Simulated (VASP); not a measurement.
The system is FeS2.

```
CELL_PARAMETERS angstrom
4.43081 0.00000 0.00000
0.00000 5.40056 0.00000
0.00000 0.00000 3.37924
ATOMIC_POSITIONS crystal
Fe 0.50000 0.50000 0.50000
Fe 0.00000 0.00000 0.00000
S 0.29905 0.87784 0.50000
S 0.70095 0.12216 0.50000
S 0.20095 0.37784 0.00000
S 0.79905 0.62216 0.00000
```

Base run:

```yaml
Program: VASP 6.6.1
Functional: PBE
Dispersion: D3(BJ)
Potentials_or_basis: VASP PAW PBE potentials, release 64 (Fe_sv, S)
Cutoff: 690 eV
k_mesh: 4 × 4 × 6
Occupations: gaussian, width 0.01 eV
Spin: no spin polarisation
```

Its results: band gap on the k mesh 0.94 eV (least direct gap 1.20 eV); pressure -4.7 GPa; largest force 0.301 eV/Å.

Question: The run is repeated on the same cell with these changes: dispersion from D3(BJ) to none; occupations from gaussian, width 0.01 eV to methfessel-paxton, width 0.001 eV. What comes out?

Answer: Band gap on the k mesh 0.94 eV (least direct gap 1.20 eV); pressure 0.1 GPa; largest force 0.303 eV/Å.

Caveats: the cell stands under tension (at least some runs).

A k mesh can miss the band edges.

Wall time of the runs with 6 atoms in the input: PBE+D3(BJ) single point, 78 s on one MPI rank of AMD EPYC 9R45 (Zen 5); PBE single point, 80 s on one MPI rank of Intel Xeon 6975P-C (Granite Rapids). Launch command: `mpirun -np 1 vasp_std > vasp.out`. Each time covers all that its run computed. The hosts were shared with other jobs.
